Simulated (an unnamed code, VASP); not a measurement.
# AlGaAs2 in VASP and in the unnamed code

```
Al Ga As
1.0
     4.05840    0.00000    0.00000
     0.00000    4.05840    0.00000
     0.00000    0.00000    5.73349
Al Ga As
1 1 2
Direct
  0.50000 0.50000 0.50000
  0.00000 0.00000 0.00000
  0.50000 0.00000 0.25171
  0.00000 0.50000 0.74829
```

Alike in both runs: task relaxation of cell and atoms; functional PBE; k mesh 8 × 8 × 6; no spin polarisation.

|  | VASP | unnamed code |
| --- | --- | --- |
| version | VASP 6.6.1 | unnamed code |
| potentials or method | VASP PAW PBE potentials, release 64 (Al, Ga_d, As), cutoff 500 eV | scalar-relativistic, plane waves, PAW |
| occupations | gaussian, width 0.01 eV | fixed |
| valence electrons in the cell | 26 | 46 |

|  | VASP | unnamed code | unnamed code less VASP |
| --- | --- | --- | --- |
| gap on the k mesh at the Fermi level, each at its own relaxed structure (eV) | 0.85 | 0.86 | +0.013 |
| relaxed volume (Å³/atom) | 23.66 | 23.61 | -0.056 |
| relaxed cell length with the largest relative difference (Å) | 5.736 | 5.731 | -0.0047 |

VASP's potentials hold 26 valence electrons a cell and the unnamed code's 46, so a difference there can come from the potentials and not from the codes.

Time and hardware:

- unnamed code: 63 s of wall time on 1 thread of an Intel Xeon Platinum 8259CL (Skylake/Cascade Lake), started by `dft run input.yaml --threads 1 --pin off --max-ram 3072MiB --backend cpu --events-out ev --progress --plain --runs-dir out`.

Each run was timed once on a shared host, so it is rough. The unnamed code's time covers its whole relaxation, of 4 steps. The unnamed code was a development build.
